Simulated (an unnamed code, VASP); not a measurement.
## One calculation of Li3SeF, two programs

```xyz
10
Lattice="0.0315 4.0531 -0.0915 0.0315 -0.0915 4.0558 7.8499 0.0630 0.0631" Properties=species:S:1:pos:R:3 pbc="T T T"
Li    2.0487    3.7605    3.9615
Li    5.8198    3.8329    3.7101
Li    4.1937    2.4045   -0.0476
Li    7.7614    2.2337    4.0481
Li    4.0122    4.0520    1.7599
Li    0.0486    4.0850    2.0508
Se    2.1083    2.1064    2.1084
Se    5.6223    1.8509    2.2624
F     4.1407   -0.1605    0.0125
F     7.7654    0.0421    0.2108
```

Change from the starting cell: cell x2, atoms moved at random (sigma 0.15 Å) and cell strained at random (1.5 %), then relaxed without symmetry.

Alike in both runs: task relaxation of cell and atoms; functional PBE; k mesh 4 × 4 × 2; occupations gaussian, width 0.1 eV; no spin polarisation.

|  | VASP | unnamed code |
| --- | --- | --- |
| version | VASP 6.6.1 | unnamed code |
| potentials or method | VASP PAW PBE potentials, release 64 (Li_sv, Se, F) | scalar-relativistic, plane waves, PAW |
| plane-wave cutoff (eV) | 600 | 420 |
| valence electrons in the cell | 44 | 64 |

The unnamed code gave:

```
gap on the k mesh at the Fermi level, each at its own relaxed structure (eV)  : 3.72
relaxed volume (Å³/atom)                                                      : 12.78
relaxed length of the cell vector where the two differ most in proportion (Å) : 4.000
```

Problem. Estimate VASP's values.

Solution. gap on the k mesh at the Fermi level, each at its own relaxed structure (eV): 3.78; relaxed volume (Å³/atom): 12.71; relaxed length of the cell vector where the two differ most in proportion (Å): 3.990.

VASP's potentials hold 44 valence electrons a cell and the unnamed code's 64, so a difference there can come from the potentials and not from the codes.

Noted on VASP's run: the cutoff is under 1.25 times that of the potentials, so the pressure is a little rough.

How long it took:

|  | VASP | unnamed code |
| --- | --- | --- |
| wall time | not given | 77 s |
| run on | 1 core | 1 thread |
| processor | Intel Xeon Platinum 8259CL (Skylake/Cascade Lake) | Arm Neoverse V1 |
| launch command | `mpirun -np 1 vasp_std > vasp.out` | `dft run input.yaml --threads 1 --pin off --max-ram 2048MiB --backend cpu --events-out ev --progress --plain --runs-dir out` |

Each run was timed once on a host shared with other jobs, which can slow it. The unnamed code's time covers its whole relaxation, of 6 steps. The unnamed code was a development build. These times show the scale of the cost.
